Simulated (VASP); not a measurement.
Here is a VASP 6.6.1 calculation.

File POSCAR:

```
KTaO3
1.0
    4.0811814593      0.0000000000      0.0000000000
    0.0000000000      4.0811814593      0.0000000000
    0.0000000000      0.0000000000      4.0811814593
K Ta O
1 1 3
Direct
    0.0000000000      0.0000000000      0.0000000000
    0.5000000000      0.5000000000      0.5000000000
    0.0000000000      0.5000000000      0.5000000000
    0.5000000000      0.5000000000      0.0000000000
    0.5000000000      0.0000000000      0.5000000000
```

The input INCAR.step1:

```
SYSTEM = KTaO3
PREC = Accurate
ENCUT = 520
ISMEAR = 0
SIGMA = 0.05
LREAL = .False.
LASPH = .True.
NELM = 80
NBANDS = 27
GGA = PE
ALGO = Normal
EDIFF = 1E-4
LWAVE = .True.
LCHARG = .False.
```

INCAR.step2

```
SYSTEM = KTaO3
PREC = Accurate
ENCUT = 520
EDIFF = 1E-6
ISMEAR = 0
SIGMA = 0.05
LREAL = .False.
LASPH = .True.
NELM = 80
ALGO = Normal
ISIF = 2
LWAVE = .False.
LCHARG = .False.
METAGGA = R2SCAN
LMIXTAU = .True.
NBANDS = 27
ISTART = 1
```

The input KPOINTS:

```
regular mesh
0
Gamma
  6 6 6
  0 0 0
```

Potentials or basis: VASP PAW PBE potentials, release 64 (K_sv, Ta_pv, O).

Command:

```sh
$ cat potpaw_PBE.64/K_sv/POTCAR potpaw_PBE.64/Ta_pv/POTCAR potpaw_PBE.64/O/POTCAR > POTCAR
$ cp INCAR.step1 INCAR
$ mpirun -np 1 vasp_std > vasp.out
$ cp INCAR.step2 INCAR
$ mpirun -np 1 vasp_std > vasp.out
```

Estimate the band gap on the k mesh.

2.42 eV (least direct gap 3.08 eV).

Predict the pressure.

-11.5 GPa.

Caveat: the cell stands under tension; the PAW data sets were made with another functional, which shifts forces and pressure a little; spin-orbit coupling is left out, which moves the levels of the heavy elements. A k mesh can miss the band edges.

The r2SCAN single point behind this (5 atoms in its input) needed 93 s of wall time on one MPI rank of Intel Xeon Platinum 8488C (Sapphire Rapids). The host was shared with other jobs, which can slow a run.
